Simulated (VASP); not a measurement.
Here is a VASP 6.6.1 calculation.

Contents of POSCAR:

```
InP
1.0
    0.0000000000      2.9799784699      2.9799784699
    2.9799784699      0.0000000000      2.9799784699
    2.9799784699      2.9799784699      0.0000000000
In P
1 1
Direct
    0.0000000000      0.0000000000      0.0000000000
    0.2500000000      0.2500000000      0.2500000000
```

The input INCAR.step1:

```
  ALGO = Normal
  EDIFF = 1E-5
  ENCUT = 550
  GGA = PE
  GGA_COMPAT = False
  ISMEAR = 0
  LASPH = True
  LCHARG = False
  LREAL = False
  LWAVE = True
  NBANDS = 16
  NELM = 120
  PREC = Accurate
  SIGMA = 0.02
```

INCAR.step2

```
  ALGO = Normal
  EDIFF = 1E-6
  ENCUT = 550
  GGA_COMPAT = False
  ISIF = 2
  ISMEAR = 0
  ISTART = 1
  LASPH = True
  LCHARG = False
  LMIXTAU = True
  LREAL = False
  LWAVE = False
  METAGGA = R2SCAN
  NBANDS = 16
  NELM = 120
  PREC = Accurate
  SIGMA = 0.02
```

Contents of KPOINTS:

```
k-points
0
Gamma
  10 10 10
```

Potentials or basis: VASP PAW PBE potentials, release 64 (In_d, P).

Command:

```console
$ cat potpaw_PBE.64/In_d/POTCAR potpaw_PBE.64/P/POTCAR > POTCAR
$ cp INCAR.step1 INCAR
$ mpirun -np 1 vasp_std > vasp.out
$ cp INCAR.step2 INCAR
$ mpirun -np 1 vasp_std > vasp.out
```

Q: What does it give for the band gap on the k mesh?

A: 0.87 eV.

Q: Estimate the pressure.

A: -1.8 GPa.

Caveat: the PAW data sets were made with another functional, which shifts forces and pressure a little; spin-orbit coupling is left out, which moves the levels of the heavy elements.

The r2SCAN single point behind this (2 atoms in its input) took 75 s of wall time on one MPI rank of Intel Xeon (Emerald Rapids). The host was shared, so the time is rough.
